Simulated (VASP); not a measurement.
The system is Ag.

```
Ag
1.0
     0.00000    2.04500    2.04500
     2.04500    0.00000    2.04500
     2.04500    2.04500    0.00000
Ag
1
Direct
  0.00000 0.00000 0.00000
```

```yaml
Program: VASP 6.6.1
Task: relaxation of cell and atoms
Functional: PBE
Potentials_or_basis: VASP PAW PBE potentials, release 64 (Ag)
Cutoff: 500 eV
k_mesh: 23 × 23 × 23
Occupations: methfessel-paxton, width 0.1 eV
Spin: no spin polarisation
```

At the start: pressure 4.2 GPa; volume 17.10 Å³/atom.

Q: How do energy, volume and symmetry change on relaxing?

A: Over 3 steps the energy falls by 9.3 meV/atom and the volume is 17.84 Å³/atom (+4.3 %); space group Fm-3m (No. 225, to 0.1 Å) before and after.

Step by step:
| step | energy change (eV) | largest force (eV/Å) | pressure (GPa) | volume (Å³) |
| --- | --- | --- | --- | --- |
| 1 | 0.0000 | 0.0000 | 4.23 | 17.10 |
| 2 | -0.0069 | 0.0000 | -1.86 | 18.25 |
| 3 | -0.0093 | 0.0000 | 0.02 | 17.84 |

Final structure:
```yaml
crystal:
  lattice:
    - [0.00000, 2.07395, 2.07395]
    - [2.07395, 0.00000, 2.07395]
    - [2.07395, 2.07395, 0.00000]
  atoms:
    - { symbol: Ag, position: [0.00000, 0.00000, 0.00000] }
```

The PBE cell relaxation behind this took 71 s (wall time) on one MPI rank of Intel Xeon 8259CL. Launch command: `mpirun -np 1 vasp_std > vasp.out`. The host was shared with other jobs, which can slow a run.
